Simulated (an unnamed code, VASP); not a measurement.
Cu3O: VASP beside the unnamed code

```
Cu O
1.0
     3.53889    0.00000    0.00000
     0.00000    3.53889    0.00000
     0.00000    0.00000    3.50251
Cu O
3 1
Direct
  0.00000 0.50000 0.50000
  0.50000 0.00000 0.50000
  0.50000 0.50000 0.00000
  0.00000 0.00000 0.00000
```

Alike in both runs: task relaxation of cell and atoms; functional PBE; k mesh 14 × 14 × 14; occupations gaussian, width 0.1 eV; no spin polarisation.

|  | VASP | unnamed code |
| --- | --- | --- |
| version | VASP 6.6.1 | unnamed code |
| potentials or method | VASP PAW PBE potentials, release 64 (Cu, O) | scalar-relativistic, plane waves, PAW |
| plane-wave cutoff (eV) | 600 | 420 |
| valence electrons in the cell | 39 | 63 |

|  | VASP | unnamed code | unnamed code less VASP |
| --- | --- | --- | --- |
| gap on the k mesh at the Fermi level, each at its own relaxed structure (eV) | none | none | - |
| relaxed volume (Å³/atom) | 11.14 | 11.13 | -0.013 |
| relaxed length of the cell vector where the two differ most in proportion (Å) | 3.522 | 3.533 | +0.0111 |

A gap of «none» marks a metal or a gap that the smearing closes. VASP's potentials hold 39 valence electrons a cell and the unnamed code's 63, so a difference there can come from the potentials and not from the codes.

Time and hardware:

|  | VASP | unnamed code |
| --- | --- | --- |
| wall time | not given | 5.3 min |
| run on | 1 core | 1 thread |
| processor | Intel Xeon 6975P-C (Granite Rapids) | not recorded |
| launch command | `mpirun -np 1 vasp_std > vasp.out` | `dft run input.yaml --threads 1 --pin off --max-ram 2560MiB --backend cpu --events-out ev --progress --plain --runs-dir out` |

Each time is that of a single run on a host shared with other jobs, which can slow it. The unnamed code's time covers its whole relaxation, of 7 steps. The unnamed code was a development build. These times show the scale of the cost.
